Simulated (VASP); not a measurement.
Wanted: the native input for a VASP 6.6.1 run.

| Item | Value |
| --- | --- |
| Task | single point |
| Functional | PBE |
| Potentials or basis | VASP PAW PBE potentials, release 64 (Al, B, P) |
| Cutoff | 500 eV |
| k mesh | 4 × 4 × 3 |
| Occupations | gaussian, width 0.2 eV |
| Spin | no spin polarisation |
| Dipole correction | no |
| Further INCAR settings | ALGO = Normal; EDIFF = 1e-06; NBANDS = 26 |

The structure of AlB3P4 lies in POSCAR:

```
AlB3P4
1.0
    4.7772146664     -0.0000000028      0.0000000000
   -2.3886073308      4.1371892618      0.0000000000
    0.0000000000      0.0000000000      5.4977010816
Al B P
1 3 4
Direct
    0.0000000000      0.0000000000      0.5135441890
    0.5000000000      0.0000000000      0.0114498571
    0.0000000000      0.5000000000      0.0114498571
    0.5000000000      0.5000000000      0.0114498571
    0.5000000000      0.0000000000      0.6568260444
    0.0000000000      0.5000000000      0.6568260444
    0.5000000000      0.5000000000      0.6568260444
    0.0000000000      0.0000000000      1.0891569365
```

The cell was generated, and may not be a known phase.

These files were run (other wordings do the same):

INCAR

```
PREC = Accurate
ENCUT = 500
EDIFF = 1E-6
ISMEAR = 0
SIGMA = 0.2
LREAL = F
LASPH = T
NELM = 120
ALGO = Normal
ISIF = 2
LWAVE = F
LCHARG = F
GGA = PE
NBANDS = 26
GGA_COMPAT = F
```

KPOINTS

```
regular mesh
0
Gamma
  4 4 3
```

Potentials or basis: VASP PAW PBE potentials, release 64 (Al, B, P).

Launch:

```bash
$ cat potpaw_PBE.64/Al/POTCAR potpaw_PBE.64/B/POTCAR potpaw_PBE.64/P/POTCAR > POTCAR
$ mpirun -np 1 vasp_std > vasp.out
```

Results of the run:

```
Pressure               : 0.0 GPa
Largest force          : 0.032 eV/Å
Band gap on the k mesh : zero (bands 16 and 17 overlap by 0.64 eV)
```

Caveat: the k points lie up to 0.38 Å⁻¹ apart, too coarse for converged energies and pressures of a metal; semilocal functionals underestimate gaps, and a narrow one can read as zero.

Run time: 67 s on 1 thread of AMD EPYC 7571 (shared host), peak memory 0.18 GiB.
